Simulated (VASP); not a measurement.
Set up this calculation in VASP 6.6.1, as the native input.

| Property | Result |
| --- | --- |
| Task | single point |
| Functional | PBE |
| Potentials or basis | VASP PAW PBE potentials, release 64 (Ti_sv, Se) |
| Cutoff | 500 eV |
| k mesh | 12 × 12 × 6 |
| Occupations | gaussian, width 0.1 eV |
| Spin | no spin polarisation |
| Dipole correction | no |
| Further INCAR settings | ALGO = Normal; EDIFF = 1e-06; NBANDS = 36 |

The structure of TiSe lies in POSCAR:

```
TiSe
1.0
    5.2070342839      0.0000000000      0.0000000000
   -2.6035171419      4.5094239682      0.0000000000
    0.0000000000      0.0000000000      7.9619388457
Ti Se
3 3
Direct
    0.5000000000      0.0000000000      0.5000000000
    0.0000000000      0.5000000000      0.5000000000
    0.5000000000      0.5000000000      0.5000000000
    0.0000000000      0.0000000000      0.1470138047
    0.0000000000      0.0000000000      0.8529861953
    0.0000000000      0.0000000000      0.5000000000
```

The cell was generated, and may not be a known phase.

One way to write it, as run:

INCAR

```
SYSTEM = TiSe
PREC = Accurate
ENCUT = 500
EDIFF = 1E-6
ISMEAR = 0
SIGMA = 0.1
LREAL = .False.
LASPH = .True.
NELM = 120
ALGO = Normal
ISIF = 2
LWAVE = .False.
LCHARG = .False.
GGA = PE
NBANDS = 36
GGA_COMPAT = .False.
```

KPOINTS

```
regular mesh
0
Gamma
  12 12 6
  0 0 0
```

Potentials or basis: VASP PAW PBE potentials, release 64 (Ti_sv, Se).

Command:

```console
$ cat potpaw_PBE.64/Ti_sv/POTCAR potpaw_PBE.64/Se/POTCAR > POTCAR
$ mpirun -np 1 vasp_std > vasp.out
```

It gave:

```
Pressure               : 0.0 GPa
Largest force          : 0.013 eV/Å
Band gap on the k mesh : zero (bands 27 and 28 overlap by 0.52 eV)
```

Wall time 15 min on 1 thread of Oxide Virtual Turin-like Processor, on a shared host, peak memory 0.51 GiB.
